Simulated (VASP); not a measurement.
# SnH2 (P2/m) in VASP: relaxation of cell and atoms with PBE

Aim: the relaxation of cell and atoms of SnH2 with PBE.

Program: VASP 6.6.1. These are calculated values, not measurements. Logs are shortened: lines on timing, memory, paths and dates and some standing lists are left out, and cuts for length are marked.

**1. The cell of the first run**

Symmetry: P2/m, No. 10, monoclinic system. Conventional cell: a = 2.665 Å, b = 4.386 Å, c = 4.596 Å, α = 90.00°, β = 91.35°, γ = 90.00°. Within 2.9 Å of Sn (site symmetry 2/m) lie 2 H at 2.19 Å and 2 Sn at 2.66 Å. H (site symmetry 2/m) has 6 H at 2.63 to 2.68 Å and 8 Sn at 3.42 to 3.47 Å within 3.5 Å. H (site symmetry 2/m) has 2 Sn at 2.19 Å and 6 H at 2.63 to 2.68 Å within 2.9 Å.

The cell was generated, and may not be a known phase.

**2. Relaxation of cell and atoms, PBE**

The input, INCAR:

```
PREC = Accurate
ENCUT = 500
EDIFF = 1E-7
ISMEAR = 0
SIGMA = 0.15
LREAL = F
LASPH = T
NELM = 120
ALGO = Normal
ISIF = 3
LWAVE = F
LCHARG = F
GGA = PE
IBRION = 2
NSW = 36
EDIFFG = -0.08
GGA_COMPAT = F
NELMIN = 4
```

The input, KPOINTS:

```
regular mesh
0
Gamma
  5 3 3
```

The input, POSCAR:

```
SnH2
1.0
    2.6649203200      0.0000000000      0.0000000000
    0.0000000000      4.3857729500      0.0000000000
   -0.1082244500      0.0000000000      4.5951292700
Sn H
1 2
Direct
    0.5000000000      0.5000000000      0.5000000000
    0.0000000000      0.0000000000      0.0000000000
    0.5000000000      0.0000000000      0.5000000000
```

Potentials or basis: VASP PAW PBE potentials, release 64 (Sn_d, H).

The run is started by

```console
cat potpaw_PBE.64/Sn_d/POTCAR potpaw_PBE.64/H/POTCAR > POTCAR
mpirun -np 1 vasp_std > vasp.out
```

OUTCAR:

```text
PREC = Accurate
   ENCUT = 500
   EDIFF = 1E-7
   ISMEAR = 0
   LREAL = F
   LASPH = T
   NELM = 120
   ISIF = 3
   GGA = PE
   IBRION = 2
   NSW = 36
   EDIFFG = -0.08
   NELMIN = 4

 ion  position               nearest neighbor table
   1  0.500  0.500  0.500-   3 2.19   3 2.19
   2  0.000  0.000  0.000-
   3  0.500  0.000  0.500-   1 2.19   1 2.19

  LATTYP: Found a simple monoclinic cell.
 ALAT       =     2.6649203200
 B/A-ratio  =     1.6457426202
 C/A-ratio  =     1.7247808535
 COS(beta)  =    -0.0235454631

  Lattice vectors:

 A1 = (   2.6649203200,   0.0000000000,   0.0000000000)
 A2 = (   0.0000000000,   4.3857729500,   0.0000000000)
 A3 = (  -0.1082244500,   0.0000000000,   4.5951292700)

Analysis of symmetry for initial positions (statically):
=====================================================================
 Subroutine PRICEL returns:
 Original cell was already a primitive cell.

 Routine SETGRP: Setting up the symmetry group for a
 simple monoclinic supercell.

 Subroutine GETGRP returns: Found  4 space group operations
 (whereof  4 operations were pure point group operations)
 out of a pool of  4 trial point group operations.

The static configuration has the point symmetry C_2h.

Analysis of symmetry for dynamics (positions and initial velocities):
=====================================================================
 Subroutine PRICEL returns:
 Original cell was already a primitive cell.

 Routine SETGRP: Setting up the symmetry group for a
 simple monoclinic supercell.

 Subroutine GETGRP returns: Found  4 space group operations
 (whereof  4 operations were pure point group operations)
 out of a pool of  4 trial point group operations.

The dynamic configuration has the point symmetry C_2h.

 Subroutine INISYM returns: Found  4 space group operations
 (whereof  4 operations are pure point group operations),
 and found     1 'primitive' translations

----------------------------------------------------------------------------------------

                                     Primitive cell

  volume of cell :      53.7067

  direct lattice vectors                    reciprocal lattice vectors
     2.664920320  0.000000000  0.000000000     0.375245741  0.000000000  0.008837785
     0.000000000  4.385772950  0.000000000     0.000000000  0.228009979  0.000000000
    -0.108224450  0.000000000  4.595129270     0.000000000  0.000000000  0.217621734

  length of vectors
     2.664920320  4.385772950  4.596403544     0.375349800  0.228009979  0.217621734

  position of ions in fractional coordinates (direct lattice)
     0.500000000  0.500000000  0.500000000
     0.000000000  0.000000000  0.000000000
     0.500000000  0.000000000  0.500000000

  ion indices of the primitive-cell ions
   primitive index   ion index
                 1           1
                 2           2
                 3           3

----------------------------------------------------------------------------------------

 KPOINTS: regular mesh

Automatic generation of k-mesh.
 Grid dimensions read from file:
 generate k-points for:    5    3    3

 Generating k-lattice:

  Cartesian coordinates                     Fractional coordinates (reciprocal lattice)
     0.075049148  0.000000000  0.001767557     0.200000000  0.000000000  0.000000000
     0.000000000  0.076003326  0.000000000     0.000000000  0.333333333  0.000000000
     0.000000000  0.000000000  0.072540578     0.000000000  0.000000000  0.333333333

  Length of vectors
     0.075069960  0.076003326  0.072540578

  Shift w.r.t. Gamma in fractional coordinates (k-lattice)
     0.000000000  0.000000000  0.000000000

 Subroutine IBZKPT returns following result:
 ===========================================

 Found     16 irreducible k-points:

 Following reciprocal coordinates:
            Coordinates               Weight
  0.000000  0.000000  0.000000      1.000000
  0.200000  0.000000  0.000000      2.000000
  0.400000  0.000000  0.000000      2.000000
  0.000000  0.333333  0.000000      2.000000
  0.200000  0.333333  0.000000      4.000000
  0.400000  0.333333  0.000000      4.000000
[... 8 lines left out ...]
 -0.400000  0.333333  0.333333      4.000000
 -0.200000  0.333333  0.333333      4.000000
   k-points           NKPTS =     16   k-points in BZ     NKDIM =     16   number of bands    NBANDS=     12
   number of dos      NEDOS =    301   number of ions     NIONS =      3
   total plane-waves  NPLWV =  23040
   dimension x,y,z NGX =    20 NGY =   32 NGZ =   36
   dimension x,y,z NGXF=    40 NGYF=   64 NGZF=   72
   ions per type =               1   2
   NGX,Y,Z   is equivalent  to a cutoff of  12.48, 12.13, 13.02 a.u.
   NGXF,Y,Z  is equivalent  to a cutoff of  24.95, 24.26, 26.04 a.u.
 SYSTEM =  unknown system
   PREC   = accura    normal or accurate (medium, high low for compatibility)
   ISTART =      0    job   : 0-new  1-cont  2-samecut
   ICHARG =      2    charge: 1-file 2-atom 10-const
   ISPIN  =      1    spin polarized calculation?
   LNONCOLLINEAR =      F non collinear calculations
   LSORBIT =      F    spin-orbit coupling
   LASPH  =      T    aspherical Exc in radial PAW
   ENCUT  =  500.0 eV  36.75 Ry    6.06 a.u.   4.86  8.00  8.38*2*pi/ulx,y,z
   NELM   =    120;   NELMIN=  4; NELMDL= -5     # of ELM steps
   EDIFF  = 0.1E-06   stopping-criterion for ELM
   LREAL  =      F    real-space projection
   EDIFFG = -.8E-01   stopping-criterion for IOM
   NSW    =     36    number of steps for IOM
   IBRION =      2    ionic relax: 0-MD 1-quasi-New 2-CG
   NFREE  =      1    steps in history (QN), initial steepest desc. (CG)
   ISIF   =      3    stress and relaxation
   ISYM   =      2    0-nonsym 1-usesym 2-fastsym
   POTIM  = 0.5000    time-step for ionic-motion
   TEBEG  =    0.0;   TEEND  =   0.0 temperature during run
   PSTRESS=    0.0 pullay stress
   NELECT =      16.0000    total number of electrons
   NUPDOWN=      -1.0000    fix difference up-down
   EMIN   =  10.00;   EMAX   =-10.00  energy-range for DOS
   EFERMI =   0.00;   METHOD = LEGACY
   ISMEAR =     0;   SIGMA  =   0.15  broadening in eV -4-tet -1-fermi 0-gaus
   EFERMI_NEDOS =   21; number of points for ismear=-14 and -15
   IALGO  =     38    algorithm
   IMIX   =      4    mixing-type and parameters
     AMIX     =   0.40;   BMIX     =  1.00
     AMIX_MAG =   1.60;   BMIX_MAG =  1.00
  volume/ion in A,a.u.               =      17.90       120.81
  Fermi-wavevector in a.u.,A,eV,Ry     =   1.093383  2.066193 16.265565  1.195485
  Thomas-Fermi vector in A             =   2.229667
   LORBIT       =      0    0 simple, 1 ext, 2 COOP (PROOUT), +10 PAW based schemes
   GGA     = PE    functional components
   LHFCALC =     F    Hartree Fock is set to
   AEXX    =    0.0000 exact exchange contribution
   IVDW    =     0    specifies the selected vdW correction
   LEPSILON=     F    determine dielectric tensor
   LRPA    =     F    only Hartree local field effects (RPA)
 conjugate gradient relaxation of ions
 non-spin polarized calculation
 Gauss-broadening in eV      SIGMA  =   0.15
  energy-cutoff  :      500.00
  volume of cell :       53.71
 maximum number of plane-waves:      1375
   NGX =  9   NGY = 15   NGZ = 17

--------------------------------------- Ionic step        1  -------------------------------------------

 number of electron      16.0000001 magnetization

 Free energy of the ion-electron system (eV)
  ---------------------------------------------------
  ext. energy  EPLUGINS =         0.00000000
  ---------------------------------------------------
  free energy    TOTEN  =        -6.75157070 eV

  energy without entropy =       -6.73528303  energy(sigma->0) =       -6.74342686

------------------------ aborting loop because EDIFF is reached ----------------------------------------

  FORCE on cell =-STRESS in cart. coord.  units (eV):
  Direction    XX          YY          ZZ          XY          YZ          ZX
  --------------------------------------------------------------------------------------
  -------------------------------------------------------------------------------------
  Total        5.8339989     -4.8400432     -1.8116011      0.0000000      0.0000000      0.0176719
  in kB      174.0398966   -144.3882038    -54.0436977      0.0000000      0.0000000      0.5271884
  external PRESSURE =      -8.1306683 kB  Pullay stress =       0.0000000 kB
[... 92 lines left out ...]
  FREE ENERGIE OF THE ION-ELECTRON SYSTEM (eV)
  ---------------------------------------------------
  free  energy   TOTEN  =        -7.6506001033 eV

  energy  without entropy=       -7.6408917052  energy(sigma->0) =       -7.64574590

 E-fermi :   4.7315     XC(G=0):  -9.2106

 val. band max:        4.6742455627   @ k =   0.4000   0.3333   0.0000
 cond. band min:       4.9227652741   @ k =   0.0000   0.3333   0.3333
 fundamental gap:      0.2485197114
 Fermi energy:         4.7314668794

 k-point     1 :       0.0000    0.0000    0.0000
  band No.  band energies     occupation
      1     -17.7945      2.00000
      2     -17.6612      2.00000
      3     -17.5162      2.00000
      4     -17.4657      2.00000
      5     -17.3636      2.00000
      6      -6.6320      2.00000
      7       3.5086      2.00000
      8       5.2990      0.00000
      9       5.6078      0.00000
     10       6.4716      0.00000
     11      10.1231      0.00000
     12      12.0831      0.00000
[... 211 lines left out ...]
 k-point    16 :      -0.2000    0.3333    0.3333
  band No.  band energies     occupation
      1     -17.6149      2.00000
      2     -17.5439      2.00000
      3     -17.5424      2.00000
      4     -17.5039      2.00000
      5     -17.4187      2.00000
      6      -4.2931      2.00000
      7      -0.1373      2.00000
      8       1.9191      2.00000
      9       5.2084      0.00001
     10       7.7319      0.00000
     11      11.7581      0.00000
     12      12.2279      0.00000

[... ionic steps 4 to 10 ...]

--------------------------------------- Ionic step       11  -------------------------------------------

 number of electron      16.0000012 magnetization

------------------------ aborting loop because EDIFF is reached ----------------------------------------

  FORCE on cell =-STRESS in cart. coord.  units (eV):
  Direction    XX          YY          ZZ          XY          YZ          ZX
  --------------------------------------------------------------------------------------
  -------------------------------------------------------------------------------------
  Total        1.0415438     -0.3546973     -0.2981848      0.0000000      0.0000000      0.1888636
  in kB       41.2721643    -14.0552198    -11.8158549      0.0000000      0.0000000      7.4838999
  external PRESSURE =       5.1336965 kB  Pullay stress =       0.0000000 kB
[... 59 lines left out ...]
  energy  without entropy=       -8.1909749739  energy(sigma->0) =       -8.19507407

--------------------------------------- Ionic step       13  -------------------------------------------

 number of electron      15.9999986 magnetization

 Free energy of the ion-electron system (eV)
  ---------------------------------------------------
  ext. energy  EPLUGINS =         0.00000000
  ---------------------------------------------------
  free energy    TOTEN  =        -8.21814829 eV

  energy without entropy =       -8.21120031  energy(sigma->0) =       -8.21467430

 E-fermi :   5.2758     XC(G=0):  -9.6018

 val. band max:        5.1948150514   @ k =   0.4000   0.3333   0.0000
 cond. band min:       5.5826844124   @ k =   0.0000   0.3333   0.3333
 fundamental gap:      0.3878693610
 Fermi energy:         5.2757896231

 k-point     1 :       0.0000    0.0000    0.0000
  band No.  band energies     occupation
      1     -17.0176      2.00000
      2     -16.9056      2.00000
      3     -16.7288      2.00000
      4     -16.7016      2.00000
      5     -16.6334      2.00000
      6      -6.1352      2.00000
      7       4.9772      1.99512
      8       5.8626      0.00000
      9       6.7865      0.00000
     10       7.7036      0.00000
     11      10.0101      0.00000
     12      12.7104      0.00000
[... 253 lines left out ...]
  FREE ENERGIE OF THE ION-ELECTRON SYSTEM (eV)
  ---------------------------------------------------
  free  energy   TOTEN  =        -8.2181482851 eV

  energy  without entropy=       -8.2112003085  energy(sigma->0) =       -8.21467430

 reached required accuracy - stopping structural energy minimisation
```

Run time: 1.8 min. Hardware: 1 thread of Intel Xeon (Emerald Rapids), shared host; peak memory 0.17 GiB.

Results:

- Free energy: -8.2181 eV
- Relaxed volume: 13.15 Å³/atom
- Relaxed cell: a = 3.169 Å, b = 3.577 Å, c = 3.480 Å, α = 90.00°, β = 90.87°, γ = 90.00°
- Space group after relaxing (to 0.1 Å): P2/m (No. 10)
- Energy gained by relaxing: 488.9 meV/atom
- Ionic steps: 13
- Pressure after relaxing: 0.1 GPa
- Band gap on the k mesh: zero (bands 8 and 9 overlap by 2.54 eV)

Step by step:
| step | energy change (eV) | largest force (eV/Å) | pressure (GPa) | volume (Å³) |
| --- | --- | --- | --- | --- |
| 1 | 0.0000 | 0.0000 | -0.81 | 53.71 |
| 2 | -0.7953 | 0.0000 | -3.59 | 52.59 |
| 3 | -0.8990 | 0.0000 | 3.19 | 47.92 |
| 4 | -1.2307 | 0.0000 | -4.08 | 50.75 |
| 5 | -1.2468 | 0.0000 | -3.33 | 50.29 |
| 6 | -1.2461 | 0.0000 | -3.52 | 50.39 |
| 7 | -1.3161 | 0.0000 | -1.68 | 47.10 |
| 8 | -1.3524 | 0.0000 | 0.82 | 43.83 |
| 9 | -1.3972 | 0.0000 | 0.61 | 42.71 |
| 10 | -1.4327 | 0.0000 | 0.49 | 41.03 |
| 11 | -1.4355 | 0.0000 | 0.51 | 40.43 |
| 12 | -1.4476 | 0.0000 | 0.36 | 40.20 |
| 13 | -1.4666 | 0.0000 | 0.13 | 39.44 |

Final structure:
```yaml
crystal:
  lattice:
    - [3.16849, 0.00000, 0.03191]
    - [0.00000, 3.57742, 0.00000]
    - [-0.08817, 0.00000, 3.47840]
  atoms:
    - { symbol: Sn, position: [0.50000, 0.50000, 0.50000] }
    - { symbol: H, position: [0.00000, 0.00000, 0.00000] }
    - { symbol: H, position: [0.50000, 0.00000, 0.50000] }
```

Levels at points of the mesh, in eV from the Fermi level:
```csv
k point,band 4,band 5,band 6,band 7,band 8,band 9,band 10,band 11,band 12
"(0.00, 0.00, 0.00)",-21.98,-21.91,-11.41,-0.30,0.59,1.51,2.43,4.73,7.43
```

Caveat: the k points lie up to 0.60 Å⁻¹ apart in the final cell, too coarse for converged energies and pressures of a metal; the volume moved by over 15 % at a fixed basis, so the end points are rough; spin-orbit coupling is left out, which moves the levels of the heavy elements.

The gap in the log of VASP goes by the Fermi energy; the results here count the filled bands.